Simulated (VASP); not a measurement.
A run of VASP 6.6.1:

File INCAR:

```
SYSTEM = YZnSi
  PREC = Accurate
  ENCUT = 520
  EDIFF = 1E-6
  ISMEAR = 0
  SIGMA = 0.1
  LREAL = .False.
  LASPH = .True.
  NELM = 100
  ALGO = Normal
  ISIF = 2
  LWAVE = .False.
  LCHARG = .False.
  GGA = PE
  NBANDS = 20
```

File KPOINTS:

```
Automatic mesh
0
Gamma
  9 9 9
  0 0 0
```

The input POSCAR:

```
YZnSi
1.0
    4.1082712822      0.0000000000      0.0000000000
   -2.0541356411      3.5578672960      0.0000000000
    0.0000000000      0.0000000000      4.0518137865
Y Zn Si
1 1 1
Direct
    0.0000000000      0.0000000000      0.0000000000
    0.3333333333      0.6666666667      0.5000000000
    0.6666666667      0.3333333333      0.5000000000
```

Potentials or basis: VASP PAW PBE potentials, release 64 (Y_sv, Zn, Si).

Run with:

```bash
$ cat potpaw_PBE.64/Y_sv/POTCAR potpaw_PBE.64/Zn/POTCAR potpaw_PBE.64/Si/POTCAR > POTCAR
$ mpirun -np 1 vasp_std > vasp.out
```

Hardware: 1 thread of Intel(R) Xeon(R) 6975P-C (Granite Rapids), on a shared host.

Problem. How long does it take, and how much memory?

Solution. Run time: 27 s on 1 thread of Intel(R) Xeon(R) 6975P-C (Granite Rapids), with other jobs on the host, peak memory 0.25 GiB. Counts: scf iterations 13, k points 60.
